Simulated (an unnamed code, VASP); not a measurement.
## Two plane-wave programs on Sc2BP3

Contents of INCAR:

```
ALGO     = Fast           # electronic algorithm
EDIFF    = 1E-7           # SCF threshold, eV
EDIFFG   = -0.01          # ionic threshold
ENCUT    = 600            # plane-wave cutoff, eV
GGA      = PE             # functional
IBRION   = 2              # ionic algorithm
ISIF     = 3              # what is computed and relaxed
ISMEAR   = 0              # smearing method
LASPH    = True           # aspherical terms in the spheres
LCHARG   = False          # write CHGCAR
LREAL    = False          # projectors in reciprocal space
LWAVE    = False          # write WAVECAR
NELM     = 100            # most SCF steps
NSW      = 100            # ionic steps
PREC     = Accurate       # precision mode
SIGMA    = 0.1            # smearing width, eV
```

The input KPOINTS:

```
k-points
0
Gamma
  12 12 12
```

File POSCAR:

```
Sc2BP3
1.0
    2.6822575000      1.5486020897      3.5131513930
   -2.6822575000      1.5486020897      3.5131513930
    0.0000000000     -3.0972041793      3.5131513930
Sc B P
2 1 3
Direct
    0.1358987938      0.1358987938      0.1358987938
    0.8641012062      0.8641012062      0.8641012062
    0.5000000000      0.5000000000      0.5000000000
    0.0000000000      0.5000000000      0.5000000000
    0.5000000000      0.0000000000      0.5000000000
    0.5000000000      0.5000000000      0.0000000000
```

Input for the unnamed code:

```yaml
crystal:
  lattice:
    - [2.6822575, 1.5486020897, 3.513151393]
    - [-2.6822575, 1.5486020897, 3.513151393]
    - [0.0, -3.0972041793, 3.513151393]
  atoms:
    - { symbol: Sc, position: [0.1358987938, 0.1358987938, 0.1358987938] }
    - { symbol: Sc, position: [0.8641012062, 0.8641012062, 0.8641012062] }
    - { symbol: B, position: [0.5, 0.5, 0.5] }
    - { symbol: P, position: [0.0, 0.5, 0.5] }
    - { symbol: P, position: [0.5, 0.0, 0.5] }
    - { symbol: P, position: [0.5, 0.5, 0.0] }
basis:
  ecutwfc: 420
kpoints:
  mp_grid: { grid: [12, 12, 12] }
hamiltonian:
  xc: pbe
scf:
  occupations: { method: gaussian, width: 0.1 }
output:
  forces: true
  stress: true
  eigenvalues: true
  write_density: true
  write_potential: true
  elf: true
  volumetric_format: npy
relax:
  adjacent_minimum: "off"
  f_tol: 0.01
  max_steps: 80
  cell: { stress_tol: 0.05 }
```

Change from the starting cell: species swapped into the Sm2Fe3Ru type (R-3m, No. 166).

Alike in both runs: task relaxation of cell and atoms; functional PBE; k mesh 12 × 12 × 12; occupations gaussian, width 0.1 eV; no spin polarisation.

```csv
,VASP,unnamed code
version,VASP 6.6.1,unnamed code
potentials or method,"VASP PAW PBE potentials, release 64 (Sc_sv, B, P)","scalar-relativistic, plane waves, PAW"
plane-wave cutoff (eV),600,420
valence electrons in the cell,40,40
```

|  | VASP | unnamed code | unnamed code less VASP |
| --- | --- | --- | --- |
| gap on the k mesh at the Fermi level, each at its own relaxed structure (eV) | none | none | - |
| relaxed volume (Å³/atom) | 14.66 | 14.64 | -0.015 |
| relaxed length of the cell vector where the two differ most in proportion (Å) | 4.688 | 4.686 | -0.0021 |

A gap of «none» marks a metal or a gap that the smearing closes.

Run times:

|  | unnamed code | VASP |
| --- | --- | --- |
| wall time | 49 s | not given |
| run on | 1 thread | 1 core |
| processor | Intel Xeon 6975P-C (Granite Rapids) | virtual AMD Turin |
| launch command | `dft run input.yaml --threads 1 --pin off --max-ram 2560MiB --backend cpu --events-out ev --progress --plain --runs-dir out` | `mpirun -np 1 vasp_std > vasp.out` |

Each run was timed once on a host shared with other jobs, which can slow it. The unnamed code's time covers its whole relaxation, of 4 steps. The unnamed code was a development build.
